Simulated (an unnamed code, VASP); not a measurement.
# CsH in VASP and in the unnamed code

```xyz
2
Lattice="0.0000 3.1880 3.1880 3.1880 0.0000 3.1880 3.1880 3.1880 0.0000" Properties=species:S:1:pos:R:3 pbc="T T T"
Cs    0.0000    0.0000   -0.2500
H     3.1880    3.1880    3.1880
```

Change from the starting cell: all Cs atoms moved -0.250 Å, as atom 1 along Cartesian [0 0 1].

Alike in both runs: task single point; functional LDA; k mesh 8 × 8 × 8; occupations gaussian, width 0.05 eV; no spin polarisation.

```csv
,VASP,unnamed code
version,VASP 6.6.1,unnamed code
potentials or method,"VASP PAW LDA potentials, release 64 (Cs_sv, H)","scalar-relativistic, plane waves, PAW"
plane-wave cutoff (eV),520,420
valence electrons in the cell,10,10
```

The unnamed code gave:

| Quantity | Value |
| --- | --- |
| gap on the k mesh at the Fermi level (eV) | 2.01 |
| least direct gap on the mesh (eV) | 2.01 |
| pressure (GPa) | -1.1 |
| traceless stress, the component that is largest in VASP (GPa) | 0.40 |
| rms of the force components (eV/Å) | 0.077 |

Question: Which values does VASP return?

Answer: gap on the k mesh at the Fermi level (eV): 2.00; least direct gap on the mesh (eV): 2.00; pressure (GPa): -1.1; traceless stress, the component that is largest in VASP (GPa): 0.41; rms of the force components (eV/Å): 0.079.

LDA's correlation is that of Perdew and Zunger in VASP and of Perdew and Wang (1992) in the unnamed code. Atom by atom the forces differ by 0.001 eV/Å (rms over components).

Neither program's run includes spin-orbit coupling.

How long it took:

- unnamed code: 2 s of wall time on 1 thread of a virtual AMD Turin (Zen 5), started by `dft run input.yaml --threads 1 --pin off --max-ram 2560MiB --backend cpu --events-out ev --progress --plain --runs-dir out`.

Each run was timed once on a host shared with other jobs, which can slow it. A time includes anything else that the run computed. The unnamed code was a development build.
